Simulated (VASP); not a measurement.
# Nb in VASP: single point with r2SCAN

Aim: the single point of Nb with r2SCAN.

Everything below comes from runs of VASP 6.6.1. Logs are shortened: lines on timing, memory, paths and dates and some standing lists are left out, and cuts for length are marked.

## (1) The cell of the first run

The cell holds a slab with vacuum, 6 atoms: a = 2.979 Å, b = 2.979 Å, c = 25.532 Å, α = 90.00°, β = 90.00°, γ = 90.00°.

## (2) Single point, r2SCAN

File POSCAR:

```
Nb
1.0
    2.9789315578      0.0000000000      0.0000000000
    0.0000000000      2.9789315578      0.0000000000
    0.0000000000      0.0000000000     25.5321135262
Nb
6
Direct
    0.5000000000      0.5000000000      0.2915814282
    0.0000000000      0.0000000000      0.3716608922
    0.5000000000      0.5000000000      0.4586541366
    0.0000000000      0.0000000000      0.5413458635
    0.5000000000      0.5000000000      0.6283391075
    0.0000000000      0.0000000000      0.7084185719
```

File INCAR.step1:

```
SYSTEM = Nb
ALGO = Normal
DIPOL = 0.5 0.5 0.500
EDIFF = 1E-4
ENCUT = 520
GGA = PE
IDIPOL = 3
ISMEAR = 0
LASPH = .TRUE.
LCHARG = .FALSE.
LDIPOL = .TRUE.
LREAL = .FALSE.
LWAVE = .TRUE.
NBANDS = 48
NELM = 60
PREC = Accurate
SIGMA = 0.1
```

File INCAR.step2:

```
SYSTEM = Nb
ALGO = Normal
DIPOL = 0.5 0.5 0.500
EDIFF = 1E-7
ENCUT = 520
IDIPOL = 3
ISIF = 2
ISMEAR = 0
ISTART = 1
LASPH = .TRUE.
LCHARG = .FALSE.
LDIPOL = .TRUE.
LMIXTAU = .TRUE.
LREAL = .FALSE.
LWAVE = .FALSE.
METAGGA = R2SCAN
NBANDS = 48
NELM = 60
PREC = Accurate
SIGMA = 0.1
```

File KPOINTS:

```
k-points
0
G
  12 12 1
  0 0 0
```

Potentials or basis: VASP PAW PBE potentials, release 64 (Nb_sv).

Started as:

```bash
> cat potpaw_PBE.64/Nb_sv/POTCAR > POTCAR
> cp INCAR.step1 INCAR
> mpirun -np 1 vasp_std > vasp.out
> cp INCAR.step2 INCAR
> mpirun -np 1 vasp_std > vasp.out
```

OUTCAR:

```text
SYSTEM = Nb
   EDIFF = 1E-7
   ENCUT = 520
   ISIF = 2
   ISMEAR = 0
   ISTART = 1
   LASPH = .TRUE.
   LREAL = .FALSE.
   METAGGA = R2SCAN
   NELM = 60
   PREC = Accurate

 ion  position               nearest neighbor table
   1  0.500  0.500  0.292-   2 2.94   2 2.94   2 2.94   2 2.94
   2  0.000  0.000  0.372-   1 2.94   1 2.94   1 2.94   1 2.94
   3  0.500  0.500  0.459-   4 2.98   4 2.98   4 2.98   4 2.98
   4  0.000  0.000  0.541-   3 2.98   3 2.98   3 2.98   3 2.98
   5  0.500  0.500  0.628-   6 2.94   6 2.94   6 2.94   6 2.94
   6  0.000  0.000  0.708-   5 2.94   5 2.94   5 2.94   5 2.94

  LATTYP: Found a simple tetragonal cell.
 ALAT       =     2.9789315578
 C/A-ratio  =     8.5708963200

  Lattice vectors:

 A1 = (   2.9789315578,   0.0000000000,   0.0000000000)
 A2 = (   0.0000000000,   2.9789315578,   0.0000000000)
 A3 = (   0.0000000000,   0.0000000000,  25.5321135262)

Analysis of symmetry for initial positions (statically):
=====================================================================
 Subroutine PRICEL returns:
 Original cell was already a primitive cell.

 Routine SETGRP: Setting up the symmetry group for a
 simple tetragonal supercell.

 Subroutine GETGRP returns: Found 16 space group operations
 (whereof  8 operations were pure point group operations)
 out of a pool of 16 trial point group operations.

The static configuration has the point symmetry C_4v.
 The point group associated with its full space group is D_4h.

Analysis of symmetry for dynamics (positions and initial velocities):
=====================================================================
 Subroutine PRICEL returns:
 Original cell was already a primitive cell.

 Routine SETGRP: Setting up the symmetry group for a
 simple tetragonal supercell.

 Subroutine GETGRP returns: Found 16 space group operations
 (whereof  8 operations were pure point group operations)
 out of a pool of 16 trial point group operations.

The dynamic configuration has the point symmetry C_4v.
 The point group associated with its full space group is D_4h.

 Subroutine INISYM returns: Found 16 space group operations
 (whereof  8 operations are pure point group operations),
 and found     1 'primitive' translations

----------------------------------------------------------------------------------------

                                     Primitive cell

  volume of cell :     226.5728

  direct lattice vectors                    reciprocal lattice vectors
     2.978931558  0.000000000  0.000000000     0.335690828  0.000000000  0.000000000
     0.000000000  2.978931558  0.000000000     0.000000000  0.335690828  0.000000000
     0.000000000  0.000000000 25.532113526     0.000000000  0.000000000  0.039166362

  length of vectors
     2.978931558  2.978931558 25.532113526     0.335690828  0.335690828  0.039166362

  position of ions in fractional coordinates (direct lattice)
     0.500000000  0.500000000  0.291581428
     0.000000000  0.000000000  0.371660892
     0.500000000  0.500000000  0.458654137
     0.000000000  0.000000000  0.541345863
     0.500000000  0.500000000  0.628339107
     0.000000000  0.000000000  0.708418572

  ion indices of the primitive-cell ions
   primitive index   ion index
                 1           1
                 2           2
                 3           3
                 4           4
                 5           5
                 6           6

----------------------------------------------------------------------------------------

 KPOINTS: k-points

Automatic generation of k-mesh.
 Grid dimensions read from file:
 generate k-points for:   12   12    1

 Generating k-lattice:

  Cartesian coordinates                     Fractional coordinates (reciprocal lattice)
     0.027974236  0.000000000  0.000000000     0.083333333  0.000000000  0.000000000
     0.000000000  0.027974236  0.000000000     0.000000000  0.083333333  0.000000000
     0.000000000  0.000000000  0.039166362     0.000000000  0.000000000  1.000000000

  Length of vectors
     0.027974236  0.027974236  0.039166362

  Shift w.r.t. Gamma in fractional coordinates (k-lattice)
     0.000000000  0.000000000  0.000000000

 Subroutine IBZKPT returns following result:
 ===========================================

 Found     28 irreducible k-points:

 Following reciprocal coordinates:
            Coordinates               Weight
  0.000000  0.000000  0.000000      1.000000
  0.083333  0.000000  0.000000      4.000000
  0.166667  0.000000  0.000000      4.000000
  0.250000  0.000000  0.000000      4.000000
  0.333333  0.000000  0.000000      4.000000
  0.416667  0.000000  0.000000      4.000000
[... 16 lines left out ...]
  0.333333  0.333333  0.000000      4.000000
  0.416667  0.333333  0.000000      8.000000
 [... further k-points ...]
   k-points           NKPTS =     28   k-points in BZ     NKDIM =     28   number of bands    NBANDS=     48
   number of dos      NEDOS =    301   number of ions     NIONS =      6
   total plane-waves  NPLWV = 110592
   dimension x,y,z NGX =    24 NGY =   24 NGZ =  192
   dimension x,y,z NGXF=    48 NGYF=   48 NGZF=  384
   ions per type =               6
   NGX,Y,Z   is equivalent  to a cutoff of  13.39, 13.39, 12.50 a.u.
   NGXF,Y,Z  is equivalent  to a cutoff of  26.79, 26.79, 25.00 a.u.
 SYSTEM =  Nb
   PREC   = accura    normal or accurate (medium, high low for compatibility)
   ISTART =      1    job   : 0-new  1-cont  2-samecut
   ICHARG =      0    charge: 1-file 2-atom 10-const
   ISPIN  =      1    spin polarized calculation?
   LNONCOLLINEAR =      F non collinear calculations
   LSORBIT =      F    spin-orbit coupling
   LASPH  =      T    aspherical Exc in radial PAW
   ENCUT  =  520.0 eV  38.22 Ry    6.18 a.u.   5.54  5.54 47.47*2*pi/ulx,y,z
   NELM   =     60;   NELMIN=  2; NELMDL=  0     # of ELM steps
   EDIFF  = 0.1E-06   stopping-criterion for ELM
   LREAL  =      F    real-space projection
   EDIFFG = 0.1E-05   stopping-criterion for IOM
   NSW    =      0    number of steps for IOM
   IBRION =     -1    ionic relax: 0-MD 1-quasi-New 2-CG
   NFREE  =      0    steps in history (QN), initial steepest desc. (CG)
   ISIF   =      2    stress and relaxation
   ISYM   =      2    0-nonsym 1-usesym 2-fastsym
   POTIM  = 0.5000    time-step for ionic-motion
   TEBEG  =    0.0;   TEEND  =   0.0 temperature during run
   PSTRESS=    0.0 pullay stress
   NELECT =      78.0000    total number of electrons
   NUPDOWN=      -1.0000    fix difference up-down
   EMIN   =  10.00;   EMAX   =-10.00  energy-range for DOS
   EFERMI =   0.00;   METHOD = LEGACY
   ISMEAR =     0;   SIGMA  =   0.10  broadening in eV -4-tet -1-fermi 0-gaus
   EFERMI_NEDOS =   21; number of points for ismear=-14 and -15
   IALGO  =     38    algorithm
   IMIX   =      4    mixing-type and parameters
     AMIX     =   0.40;   BMIX     =  1.00
     AMIX_MAG =   1.60;   BMIX_MAG =  1.00
  volume/ion in A,a.u.               =      37.76       254.83
  Fermi-wavevector in a.u.,A,eV,Ry     =   1.147371  2.168216 17.911520  1.316460
  Thomas-Fermi vector in A             =   2.284051
   LORBIT       =      0    0 simple, 1 ext, 2 COOP (PROOUT), +10 PAW based schemes
   METAGGA = R2SCAN    functional components
   LHFCALC =     F    Hartree Fock is set to
   AEXX    =    0.0000 exact exchange contribution
   IVDW    =     0    specifies the selected vdW correction
   LEPSILON=     F    determine dielectric tensor
   LRPA    =     F    only Hartree local field effects (RPA)
 non-spin polarized calculation
 Gauss-broadening in eV      SIGMA  =   0.10
  energy-cutoff  :      520.00
  volume of cell :      226.57
 maximum number of plane-waves:      6159
 NGX is ok and might be reduce to    24

 number of electron      78.0000010 magnetization

 dipolmoment           0.000000      0.000000      0.000000 electrons x Angstroem

 Free energy of the ion-electron system (eV)
  ---------------------------------------------------
  ext. energy  EPLUGINS =         0.00000000
  ---------------------------------------------------
  free energy    TOTEN  =      -144.66397539 eV

  energy without entropy =     -144.62070910  energy(sigma->0) =     -144.64234224

 E-fermi :   3.3953     XC(G=0):  -7.5047

 val. band max:        3.3934002207   @ k =   0.1667   0.0833   0.0000
 cond. band min:       3.4037112676   @ k =   0.4167   0.2500   0.0000
 fundamental gap:      0.0103110468
 Fermi energy:         3.3952504845

 k-point     1 :       0.0000    0.0000    0.0000
  band No.  band energies     occupation
      1     -53.4946      2.00000
      2     -53.4944      2.00000
      3     -53.2430      2.00000
      4     -53.2073      2.00000
      5     -53.1449      2.00000
      6     -53.0408      2.00000
[... 40 lines left out ...]
     47       5.5281      0.00000
     48       5.6321      0.00000

 k-point     2 :       0.0833    0.0000    0.0000
  band No.  band energies     occupation
      1     -53.4882      2.00000
      2     -53.4880      2.00000
      3     -53.2363      2.00000
      4     -53.2032      2.00000
      5     -53.1413      2.00000
      6     -53.0393      2.00000
[... 40 lines left out ...]
     47       5.3145      0.00000
     48       5.5114      0.00000

 k-point     3 :       0.1667    0.0000    0.0000
  band No.  band energies     occupation
      1     -53.4707      2.00000
      2     -53.4706      2.00000
      3     -53.2177      2.00000
      4     -53.1919      2.00000
      5     -53.1313      2.00000
      6     -53.0355      2.00000
[... 1060 lines left out ...]
     47       5.7032      0.00000
     48       6.0167      0.00000

 k-point    24 :       0.4167    0.3333    0.0000
  band No.  band energies     occupation
      1     -53.3501      2.00000
      2     -53.3501      2.00000
      3     -53.0960      2.00000
      4     -53.0959      2.00000
      5     -53.0164      2.00000
      6     -52.9981      2.00000
[... 40 lines left out ...]
     47       6.0472      0.00000
     48       6.0482      0.00000

 [... further k-points ...]

------------------------ aborting loop because EDIFF is reached ----------------------------------------

 vacuum level on the upper side and lower side of the slab       (xc-potential included)         0.028         0.028

  FORCE on cell =-STRESS in cart. coord.  units (eV):
  Direction    XX          YY          ZZ          XY          YZ          ZX
  --------------------------------------------------------------------------------------
  -------------------------------------------------------------------------------------
  Total       -8.3251157     -8.3251157     -0.1518728      0.0000000      0.0000000      0.0000000
  in kB      -58.8698655    -58.8698655     -1.0739466      0.0000000      0.0000000      0.0000000
  external PRESSURE =     -39.6045592 kB  Pullay stress =       0.0000000 kB

 VOLUME and BASIS-vectors are now :
 -----------------------------------------------------------------------------
  energy-cutoff  :      520.00
  volume of cell :      226.57
      direct lattice vectors                 reciprocal lattice vectors
     2.978931558  0.000000000  0.000000000     0.335690828  0.000000000  0.000000000
     0.000000000  2.978931558  0.000000000     0.000000000  0.335690828  0.000000000
     0.000000000  0.000000000 25.532113526     0.000000000  0.000000000  0.039166362

 POSITION                                       TOTAL-FORCE (eV/Angst)
 -----------------------------------------------------------------------------------
      1.48947      1.48947      7.44469        -0.000000      0.000000      0.013278
      0.00000      0.00000      9.48929         0.000000      0.000000     -0.007895
      1.48947      1.48947     11.71041         0.000000     -0.000000      0.010645
      0.00000      0.00000     13.82170        -0.000000      0.000000     -0.010645
      1.48947      1.48947     16.04283        -0.000000      0.000000      0.007895
      0.00000      0.00000     18.08742         0.000000      0.000000     -0.013278
 -----------------------------------------------------------------------------------
    total drift:                                0.000000     -0.000000      0.000034

  FREE ENERGIE OF THE ION-ELECTRON SYSTEM (eV)
  ---------------------------------------------------
  free  energy   TOTEN  =      -144.6639753858 eV

  energy  without entropy=     -144.6207090981  energy(sigma->0) =     -144.64234224

 vacuum level on the upper side and lower side of the slab         7.786         7.786
```

Run time: 35 min. Hardware: 1 thread of Intel Xeon 6975P-C, shared host; peak memory 0.5 GiB.

Results:

```
Free energy            : -144.6640 eV
Largest force          : 0.013 eV/Å
Band gap on the k mesh : zero (bands 39 and 40 overlap by 1.58 eV)
```

Forces in eV/Å, atoms in the order of the input:
```
Nb   0.000  0.000  0.013
Nb   0.000  0.000 -0.008
Nb   0.000  0.000  0.011
Nb   0.000  0.000 -0.011
Nb   0.000  0.000  0.008
Nb   0.000  0.000 -0.013
```

Caveat: the PAW data sets were made with another functional, which shifts forces and pressure a little.
